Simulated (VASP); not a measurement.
Ni, 1 atom in the cell. Symmetry: Fm-3m, No. 225, cubic system. Conventional cell: a = 3.524 Å, b = 3.524 Å, c = 3.524 Å, α = 90.00°, β = 90.00°, γ = 90.00°. Ni (site symmetry m-3m) has 12 Ni at 2.49 Å within 3.3 Å. 

| Quantity | Value |
| --- | --- |
| Program | VASP 6.6.1 |
| Task | single point |
| Functional | PBE |
| Potentials or basis | VASP PAW PBE potentials, release 64 (Ni) |
| Cutoff | 600 eV |
| k mesh | 16 × 16 × 16 |
| Occupations | fermi-dirac, width 0.1 eV |
| Spin | collinear spin, ferromagnetic start |
| Starting moments | [0.7] μB |
| Fixed moment | 0.6 μB |
| Dipole correction | no |
| Further INCAR settings | ALGO = Normal; EDIFF = 1e-06; NBANDS = 15 |

Potentials or basis: VASP PAW PBE potentials, release 64 (Ni).

Command:

```console
$ cat potpaw_PBE.64/Ni/POTCAR > POTCAR
$ mpirun -np 1 vasp_std > vasp.out
```

Hardware: 1 thread of Intel Xeon 8481C (shared host).

**Question.** How long does it take, and how much memory?

**Answer.** It took 75 s on 1 thread of Intel Xeon 8481C, with other jobs on the host, peak memory 0.16 GiB. Counts: scf iterations 12, k points 145.
